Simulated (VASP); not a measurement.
Al7BN8: single point with r2SCAN

The system is Al7BN8.

```
B Al N
1.0
     9.14013    0.00000    0.00000
     0.00000   10.54758    0.00000
     0.00000    0.00000    9.77856
B Al N
6 42 48
Direct
  0.16699 0.08158 0.25233
  0.33434 0.83371 0.75132
  0.83148 0.58291 0.75252
  0.66617 0.83276 0.25155
  0.16728 0.41810 0.50393
  0.66631 0.16749 0.00380
  0.16906 0.07817 0.74816
  0.00512 0.33284 0.25424
  0.00162 0.33771 0.74234
  0.50168 0.07889 0.24357
  0.50004 0.08039 0.75361
  0.32614 0.33141 0.25445
  0.33086 0.33251 0.74306
  0.16649 0.58210 0.25328
  0.16390 0.58575 0.74380
  0.99860 0.83641 0.24936
  0.99849 0.83020 0.74899
  0.83202 0.08096 0.24341
  0.83053 0.08536 0.75428
  0.66746 0.33306 0.24416
  0.66598 0.33428 0.75377
  0.49926 0.59056 0.24855
  0.50504 0.58728 0.75052
  0.33584 0.83777 0.24816
  0.83332 0.58852 0.24741
  0.66666 0.82870 0.74754
  0.00484 0.16893 0.49292
  0.00025 0.16669 0.00342
  0.32853 0.16799 0.49262
  0.33345 0.16596 0.00386
  0.16667 0.41730 0.99798
  0.99759 0.65991 0.50498
  0.99733 0.66603 0.99215
  0.66650 0.16731 0.49899
  0.49553 0.41823 0.49859
  0.49995 0.41104 0.00042
  0.33173 0.66667 0.50517
  0.33351 0.66934 0.99165
  0.16990 0.91517 0.49830
  0.16836 0.91970 0.99783
  0.83614 0.42084 0.50388
  0.83265 0.41275 0.99244
  0.67041 0.66757 0.49741
  0.66918 0.66876 0.99885
  0.49768 0.91451 0.49695
  0.50581 0.91738 0.99832
  0.83221 0.91759 0.49168
  0.82530 0.91906 0.00522
  0.01811 0.15658 0.19888
  0.00067 0.16479 0.68706
  0.31583 0.15569 0.19938
  0.33364 0.16319 0.68596
  0.16626 0.41749 0.18751
  0.16858 0.41969 0.66929
  0.00245 0.66886 0.18613
  0.97860 0.65677 0.69920
  0.66613 0.16745 0.16993
  0.66529 0.16722 0.68911
  0.49626 0.41732 0.19370
  0.49911 0.41911 0.69116
  0.32893 0.67112 0.18573
  0.33464 0.68658 0.69979
  0.16748 0.93603 0.19439
  0.18367 0.90395 0.69488
  0.83615 0.41820 0.18658
  0.83102 0.43482 0.69938
  0.66755 0.68552 0.19467
  0.68660 0.65756 0.69361
  0.51931 0.90558 0.19392
  0.48398 0.90528 0.69484
  0.81353 0.90646 0.19944
  0.83145 0.91870 0.68623
  0.16633 0.08037 0.41998
  0.16671 0.08467 0.93714
  0.01815 0.34475 0.45013
  0.00233 0.33196 0.93538
  0.49987 0.08461 0.43657
  0.51749 0.09250 0.95076
  0.31295 0.34333 0.44822
  0.33159 0.33170 0.93695
  0.16722 0.56594 0.45134
  0.16652 0.58316 0.93456
  0.00232 0.82877 0.44295
  0.99642 0.83839 0.94261
  0.83376 0.08752 0.43483
  0.81535 0.09323 0.95202
  0.66782 0.33443 0.43844
  0.66573 0.31313 0.94798
  0.49939 0.58608 0.44212
  0.50321 0.58057 0.94289
  0.33223 0.83019 0.43656
  0.33579 0.83805 0.92134
  0.83350 0.58307 0.43576
  0.83018 0.58088 0.92093
  0.66531 0.83366 0.42125
  0.66771 0.83291 0.93557
```

- Program: VASP 6.6.1
- Task: single point
- Functional: r2SCAN
- Potentials or basis: VASP PAW PBE potentials, release 64 (B, Al, N)
- Cutoff: 770 eV
- k mesh: 1 × 1 × 1, shifted
- Occupations: fermi-dirac, width 0.05 eV
- Spin: no spin polarisation
- Dipole correction: no
- Further INCAR settings: LREAL = Auto; ALGO = Normal; EDIFF = 1e-06; NBANDS = 246; ISYM = -1

```json
{
 "Pressure": "-1.1 GPa",
 "Largest force": "0.366 eV/Å",
 "Band gap on the k mesh": "5.63 eV"
}
```

Forces on the atoms (eV/Å):
```
B   -0.002 -0.011  0.017
B    0.000 -0.021 -0.004
B    0.008 -0.004  0.008
B    0.008 -0.002 -0.002
B    0.001  0.013  0.036
B   -0.001  0.015  0.025
Al   0.034  0.034  0.028
Al   0.067  0.054 -0.010
Al   0.006  0.012  0.037
Al  -0.003 -0.021  0.047
Al  -0.005  0.054 -0.021
Al  -0.053  0.064  0.001
Al   0.037  0.014  0.003
Al   0.002 -0.031 -0.056
Al  -0.038 -0.008  0.070
Al  -0.036 -0.042  0.050
Al  -0.034 -0.023  0.057
Al   0.005 -0.023  0.057
Al  -0.032  0.017 -0.049
Al   0.006  0.037 -0.009
Al  -0.033 -0.017  0.000
Al  -0.029  0.006  0.049
Al   0.028 -0.052  0.041
Al   0.024 -0.050  0.064
Al   0.032  0.011  0.049
Al   0.034 -0.020  0.065
Al  -0.001 -0.009  0.022
Al   0.030  0.028 -0.004
Al   0.001 -0.008  0.033
Al  -0.033  0.032 -0.012
Al  -0.003 -0.014  0.004
Al  -0.056 -0.031 -0.011
Al   0.045  0.008  0.005
Al  -0.003  0.012  0.001
Al  -0.005  0.048  0.049
Al  -0.037 -0.008  0.007
Al   0.042  0.020 -0.020
Al  -0.014 -0.044  0.013
Al   0.029 -0.062 -0.044
Al  -0.037  0.063 -0.039
Al  -0.004  0.076 -0.006
Al   0.037 -0.038  0.022
Al   0.026 -0.066 -0.043
Al  -0.037  0.033 -0.052
Al  -0.053 -0.012 -0.050
Al   0.085 -0.019 -0.014
Al   0.029  0.001  0.008
Al  -0.049 -0.049 -0.011
N   -0.276  0.153 -0.131
N    0.004 -0.006 -0.004
N    0.268  0.155 -0.133
N   -0.025  0.009  0.010
N    0.001 -0.014  0.007
N   -0.009 -0.011  0.290
N   -0.029 -0.003  0.020
N    0.292  0.160 -0.140
N    0.004  0.002  0.295
N    0.021 -0.017 -0.012
N    0.035 -0.029 -0.037
N   -0.005 -0.007 -0.010
N    0.027  0.013  0.017
N   -0.003 -0.300 -0.144
N    0.012 -0.301 -0.120
N   -0.267  0.176 -0.119
N   -0.038 -0.015  0.003
N    0.014 -0.310 -0.130
N    0.007 -0.309 -0.122
N   -0.293  0.190 -0.108
N   -0.290  0.183 -0.119
N    0.273  0.145 -0.112
N    0.273  0.184 -0.141
N   -0.011 -0.017  0.008
N    0.003  0.025  0.317
N    0.008 -0.039 -0.003
N   -0.270 -0.179 -0.129
N   -0.011  0.017  0.019
N    0.014  0.000 -0.002
N   -0.273 -0.181 -0.115
N    0.278 -0.179 -0.143
N    0.007  0.002  0.026
N   -0.007  0.314 -0.102
N   -0.005  0.005 -0.008
N   -0.003  0.037 -0.013
N    0.017 -0.013 -0.013
N   -0.016 -0.016 -0.004
N    0.266 -0.172 -0.117
N   -0.008 -0.031 -0.003
N   -0.001  0.318 -0.122
N   -0.005  0.001  0.005
N    0.002  0.031 -0.029
N   -0.003  0.033 -0.007
N   -0.009 -0.009  0.320
N    0.007  0.013  0.006
N    0.007  0.012  0.313
N    0.011  0.003  0.323
N   -0.009  0.009  0.001
```

Stress tensor (GPa, compression positive):
```
-1.17  0.13 -0.07
 0.13 -1.21 -0.14
-0.07 -0.14 -0.94
```

Levels at points of the mesh, in eV from the valence-band top:
| k point | band 190 | band 191 | band 192 | band 193 | band 194 | band 195 |
| --- | --- | --- | --- | --- | --- | --- |
| (0.25, 0.25, 0.25) | -0.13 | -0.06 | 0.00 | 5.63 | 5.69 | 5.87 |

Run time: 7.8 min on 4 MPI ranks on AMD EPYC 9R45 96-Core Processor (Zen 5) (shared host), peak memory 0.62 GiB a rank.

Caveat: the PAW data sets were made with another functional, which shifts forces and pressure a little; a shifted mesh leaves out Γ, where band edges can lie. A k mesh can miss the band edges.
